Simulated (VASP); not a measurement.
# SiC (P6_3mc) in VASP: a series of runs, part 2 of 2

VASP 6.6.1.

## (3) Single point, PBE

INCAR

```
SYSTEM = SiC
PREC = Accurate
ENCUT = 600
EDIFF = 1E-6
ISMEAR = 0
SIGMA = 0.01
LREAL = Auto
LASPH = .True.
NELM = 120
ALGO = Normal
ISIF = 2
LWAVE = .False.
LCHARG = .True.
GGA = PE
LELF = .True.
LVHAR = .True.
NBANDS = 86
GGA_COMPAT = .False.
```

KPOINTS

```
regular mesh
0
Gamma
  2 2 2
  0 0 0
```

POSCAR

```
SiC
1.0
    3.0941201773     -5.3591733635      0.0000000000
   -6.1882403647      0.0000000058      0.0000000000
    0.0000000000      0.0000000000    -10.1293391983
Si C
16 16
Direct
    0.3333333333      0.1666666667      0.0621558118
    0.8333333333      0.1666666667      0.0621558118
    0.3333333333      0.6666666667      0.0621558118
    0.8333333333      0.6666666667      0.0621558118
    0.1666666667      0.3333333333      0.5621558118
    0.6666666667      0.3333333333      0.5621558118
    0.1666666667      0.8333333333      0.5621558118
    0.6666666667      0.8333333333      0.5621558118
    0.5000000000      0.5000000000      0.3121004437
    1.0000000000      0.5000000000      0.3121004437
    0.5000000000      1.0000000000      0.3121004437
    1.0000000000      1.0000000000      0.3121004437
    0.0000000000      0.0000000000      0.8121004437
    0.5000000000      0.0000000000      0.8121004437
    0.0000000000      0.5000000000      0.8121004437
    0.5000000000      0.5000000000      0.8121004437
    0.3333333333      0.1666666667      0.2501925539
    0.8333333333      0.1666666667      0.2501925539
    0.3333333333      0.6666666667      0.2501925539
    0.8333333333      0.6666666667      0.2501925539
    0.1666666667      0.3333333333      0.7501925539
    0.6666666667      0.3333333333      0.7501925539
    0.1666666667      0.8333333333      0.7501925539
    0.6666666667      0.8333333333      0.7501925539
    0.0000000000      0.0000000000      0.4995521906
    0.5000000000      0.0000000000      0.4995521906
    0.0000000000      0.5000000000      0.4995521906
    0.5000000000      0.5000000000      0.4995521906
    0.5000000000      0.5000000000      0.9995521906
    1.0000000000      0.5000000000      0.9995521906
    0.5000000000      1.0000000000      0.9995521906
    1.0000000000      1.0000000000      0.9995521906
```

Potentials or basis: VASP PAW PBE potentials, release 64 (Si, C).

Command:

```console
$ cat potpaw_PBE.64/Si/POTCAR potpaw_PBE.64/C/POTCAR > POTCAR
$ mpirun -np 1 vasp_std > vasp.out
```

OUTCAR:

```text
SYSTEM = SiC
   PREC = Accurate
   ENCUT = 600
   EDIFF = 1E-6
   ISMEAR = 0
   LREAL = Auto
   LASPH = .True.
   NELM = 120
   ISIF = 2
   GGA = PE

 ion  position               nearest neighbor table
   1  0.333  0.167  0.062-  29 1.90  32 1.90  31 1.90  17 1.90   3 3.09   3 3.09   2 3.09   2 3.09
                             4 3.09   4 3.09   9 3.10  12 3.10  11 3.10  16 3.10  13 3.10  14 3.10
   2  0.833  0.167  0.062-  30 1.90  31 1.90  32 1.90  18 1.90   4 3.09   4 3.09   1 3.09   1 3.09
                             3 3.09   3 3.09  10 3.10  11 3.10  12 3.10  15 3.10  14 3.10  13 3.10
   3  0.333  0.667  0.062-  31 1.90  30 1.90  29 1.90  19 1.90   1 3.09   1 3.09   4 3.09   4 3.09
                             2 3.09   2 3.09  11 3.10  10 3.10   9 3.10  14 3.10  15 3.10  16 3.10
   4  0.833  0.667  0.062-  32 1.90  29 1.90  30 1.90  20 1.90   2 3.09   2 3.09   3 3.09   3 3.09
                             1 3.09   1 3.09  12 3.10   9 3.10  10 3.10  13 3.10  16 3.10  15 3.10
   5  0.167  0.333  0.562-  25 1.90  28 1.90  27 1.90  21 1.90   7 3.09   7 3.09   6 3.09   6 3.09
                             8 3.09   8 3.09  13 3.10  16 3.10  15 3.10  12 3.10   9 3.10  10 3.10
   6  0.667  0.333  0.562-  26 1.90  27 1.90  28 1.90  22 1.90   8 3.09   8 3.09   5 3.09   5 3.09
                             7 3.09   7 3.09  14 3.10  15 3.10  16 3.10  11 3.10  10 3.10   9 3.10
   7  0.167  0.833  0.562-  27 1.90  26 1.90  25 1.90  23 1.90   5 3.09   5 3.09   8 3.09   8 3.09
                             6 3.09   6 3.09  15 3.10  14 3.10  13 3.10  10 3.10  11 3.10  12 3.10
   8  0.667  0.833  0.562-  28 1.90  25 1.90  26 1.90  24 1.90   6 3.09   6 3.09   7 3.09   7 3.09
                             5 3.09   5 3.09  16 3.10  13 3.10  14 3.10   9 3.10  12 3.10  11 3.10
   9  0.500  0.500  0.312-  17 1.89  20 1.89  19 1.89  28 1.90  11 3.09  11 3.09  10 3.09  10 3.09
[... 38 lines left out ...]
 A1 = (   3.0941201773,  -5.3591733635,   0.0000000000)
 A2 = (  -6.1882403647,   0.0000000058,   0.0000000000)
 A3 = (   0.0000000000,   0.0000000000, -10.1293391983)

Analysis of symmetry for initial positions (statically):
=====================================================================
 Subroutine PRICEL returns following result:

  LATTYP: Found a hexagonal cell.
 ALAT       =     3.0941201824
 C/A-ratio  =     3.2737381230

  Lattice vectors:

 A1 = (   1.5470600887,  -2.6795866818,   0.0000000000)
 A2 = (  -3.0941201824,   0.0000000029,   0.0000000000)
 A3 = (   0.0000000000,   0.0000000000, -10.1293391983)
[... 163 lines left out ...]
 maximum number of plane-waves:     11249
 NGX is ok and might be reduce to    50

 number of electron     127.9999999 magnetization

 Free energy of the ion-electron system (eV)
  ---------------------------------------------------
  ext. energy  EPLUGINS =         0.00000000
  ---------------------------------------------------
  free energy    TOTEN  =      -239.99643148 eV

  energy without entropy =     -239.99643148  energy(sigma->0) =     -239.99643148

 E-fermi :   8.0978     XC(G=0): -11.2814

 val. band max:        8.0412442087   @ k =   0.0000   0.0000   0.0000
 cond. band min:      10.2423965617   @ k =   0.0000   0.0000   0.0000
 fundamental gap:      2.2011523530
 Fermi energy:         8.0978395711

 k-point     1 :       0.0000    0.0000    0.0000
  band No.  band energies     occupation
      1      -7.3385      2.00000
      2      -6.1754      2.00000
      3      -6.1376      2.00000
      4      -3.9664      2.00000
      5      -3.9664      2.00000
      6      -3.9664      2.00000
[... 305 lines left out ...]
     75      13.5111      0.00000
     76      13.5111      0.00000
 [bands above 76 left out]

------------------------ aborting loop because EDIFF is reached ----------------------------------------

  FORCE on cell =-STRESS in cart. coord.  units (eV):
  Direction    XX          YY          ZZ          XY          YZ          ZX
  --------------------------------------------------------------------------------------
  -------------------------------------------------------------------------------------
  Total        0.8201429      0.8201429     -1.8940060      0.0000000      0.0000000     -0.0000000
  in kB        3.9115963      3.9115963     -9.0332875      0.0000000      0.0000000     -0.0000000
  external PRESSURE =      -0.4033650 kB  Pullay stress =       0.0000000 kB

 VOLUME and BASIS-vectors are now :
 -----------------------------------------------------------------------------
  energy-cutoff  :      600.00
  volume of cell :      335.93
      direct lattice vectors                 reciprocal lattice vectors
     3.094120177 -5.359173364  0.000000000    -0.000000000 -0.186595942  0.000000000
    -6.188240365  0.000000006  0.000000000    -0.161596826 -0.093297971  0.000000000
     0.000000000  0.000000000-10.129339198     0.000000000  0.000000000 -0.098723123

 POSITION                                       TOTAL-FORCE (eV/Angst)
 -----------------------------------------------------------------------------------
     -0.00000     -1.78639     -0.62960        -0.000000      0.000000      0.039390
      1.54706     -4.46598     -0.62960        -0.000000      0.000000      0.039390
     -3.09412     -1.78639     -0.62960        -0.000000     -0.000000      0.039390
     -1.54706     -4.46598     -0.62960        -0.000000     -0.000000      0.039390
     -1.54706     -0.89320     -5.69427         0.000000     -0.000000      0.039390
     -0.00000     -3.57278     -5.69427         0.000000      0.000000      0.039390
[... 24 lines left out ...]
      1.54706     -2.67959    -10.12480        -0.000000      0.000000     -0.029802
      0.00000      0.00000    -10.12480        -0.000000      0.000000     -0.029802
 -----------------------------------------------------------------------------------
    total drift:                               -0.000000     -0.000000     -0.005775

  FREE ENERGIE OF THE ION-ELECTRON SYSTEM (eV)
  ---------------------------------------------------
  free  energy   TOTEN  =      -239.9964314838 eV

  energy  without entropy=     -239.9964314838  energy(sigma->0) =     -239.99643148
```

It took 5.5 min on 1 thread of Intel Xeon (Emerald Rapids), shared host; peak memory 0.49 GiB.

What came out:

| Property | Result |
| --- | --- |
| Free energy | -239.9964 eV |
| Pressure | 0.0 GPa |
| Largest force | 0.041 eV/Å |
| Band gap on the k mesh | 2.20 eV |

Forces in eV/Å, atoms in the order of the input:
```
Si   0.000  0.000  0.039
Si   0.000  0.000  0.039
Si   0.000  0.000  0.039
Si   0.000  0.000  0.039
Si   0.000  0.000  0.039
Si   0.000  0.000  0.039
Si   0.000  0.000  0.039
Si   0.000  0.000  0.039
Si   0.000  0.000  0.032
Si   0.000  0.000  0.032
Si   0.000  0.000  0.032
Si   0.000  0.000  0.032
Si   0.000  0.000  0.032
Si   0.000  0.000  0.032
Si   0.000  0.000  0.032
Si   0.000  0.000  0.032
C    0.000  0.000 -0.041
C    0.000  0.000 -0.041
C    0.000  0.000 -0.041
C    0.000  0.000 -0.041
C    0.000  0.000 -0.041
C    0.000  0.000 -0.041
C    0.000  0.000 -0.041
C    0.000  0.000 -0.041
C    0.000  0.000 -0.030
C    0.000  0.000 -0.030
C    0.000  0.000 -0.030
C    0.000  0.000 -0.030
C    0.000  0.000 -0.030
C    0.000  0.000 -0.030
C    0.000  0.000 -0.030
C    0.000  0.000 -0.030
```

Caveat: the k points lie up to 0.59 Å⁻¹ apart.
